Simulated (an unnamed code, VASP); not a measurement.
## One calculation of Sb2O, two programs

The input INCAR:

```
SYSTEM = Sb2O
ALGO = Normal ; EDIFF = 1E-6
ENCUT = 600 ; GGA = PE
GGA_COMPAT = .FALSE. ; ISIF = 2
ISMEAR = 0 ; LASPH = .TRUE.
LCHARG = .TRUE. ; LELF = .TRUE.
LREAL = .FALSE. ; LVHAR = .TRUE.
LWAVE = .FALSE. ; NBANDS = 25
NELM = 120 ; PREC = Accurate
SIGMA = 0.1
```

The input KPOINTS:

```
k-points
0
G
  4 4 2
  0 0 0
```

The input POSCAR:

```
Sb2O
1.0
    4.1716658790      0.0000000000      0.0000000000
    0.0000000000      4.1716658790      0.0000000000
    0.0000000000      0.0000000000      7.5961121058
Sb O
4 2
Direct
    0.5000000000      0.0000000000      0.1435831044
    0.0000000000      0.5000000000      0.8564168956
    0.5000000000      0.5000000000      0.5000000000
    0.0000000000      0.0000000000      0.5000000000
    0.0000000000      0.0000000000      0.0000000000
    0.5000000000      0.5000000000      0.0000000000
```

Input for the unnamed code:

```yaml
crystal:
  lattice:
    - [4.171665879, 0.0, 0.0]
    - [0.0, 4.171665879, 0.0]
    - [0.0, 0.0, 7.5961121058]
  atoms:
    - { symbol: Sb, position: [0.5, 0.0, 0.1435831044] }
    - { symbol: Sb, position: [0.0, 0.5, 0.8564168956] }
    - { symbol: Sb, position: [0.5, 0.5, 0.5] }
    - { symbol: Sb, position: [0.0, 0.0, 0.5] }
    - { symbol: O, position: [0.0, 0.0, 0.0] }
    - { symbol: O, position: [0.5, 0.5, 0.0] }
basis:
  ecutwfc: 420
kpoints:
  mp_grid: { grid: [4, 4, 2] }
hamiltonian:
  xc: pbe
scf:
  occupations: { method: gaussian, width: 0.1 }
  lower_state_search: "off"
output:
  forces: true
  stress: true
  eigenvalues: true
```

Alike in both runs: task single point; functional PBE; k mesh 4 × 4 × 2; occupations gaussian, width 0.1 eV; no spin polarisation.

|  | VASP | unnamed code |
| --- | --- | --- |
| version | VASP 6.6.1 | unnamed code |
| potentials or method | VASP PAW PBE potentials, release 64 (Sb, O) | scalar-relativistic, plane waves, PAW |
| plane-wave cutoff (eV) | 600 | 420 |
| valence electrons in the cell | 32 | 72 |

|  | VASP | unnamed code | unnamed code less VASP |
| --- | --- | --- | --- |
| gap on the k mesh at the Fermi level (eV) | 0.11 | 0.10 | -0.012 |
| least direct gap on the mesh (eV) | 0.49 | 0.49 | +0.009 |
| pressure (GPa) | -0.2 | 0.2 | +0.41 |
| traceless stress, the component that is largest in VASP (GPa) | -0.10 | -0.09 | +0.006 |
| rms of the force components (eV/Å) | 0.019 | 0.003 | -0.0155 |

Atom by atom the forces differ by 0.022 eV/Å (rms over components). VASP's potentials hold 32 valence electrons a cell and the unnamed code's 72, so a difference there can come from the potentials and not from the codes.

Spin-orbit coupling is off throughout.

Cost of the runs:

|  | unnamed code | VASP |
| --- | --- | --- |
| wall time | 1.6 s | not given |
| run on | 1 thread | 1 core |
| processor | AMD EPYC 9R45 (Zen 5) | Intel Xeon 8481C |
| launch command | `dft run input.yaml --threads 1 --pin off --max-ram 2560MiB --backend cpu --events-out ev --progress --plain --runs-dir out` | `mpirun -np 1 vasp_std > vasp.out` |

Each time is that of a single run on a host shared with other jobs, which can slow it. A time includes anything else that the run computed. The unnamed code was a development build.
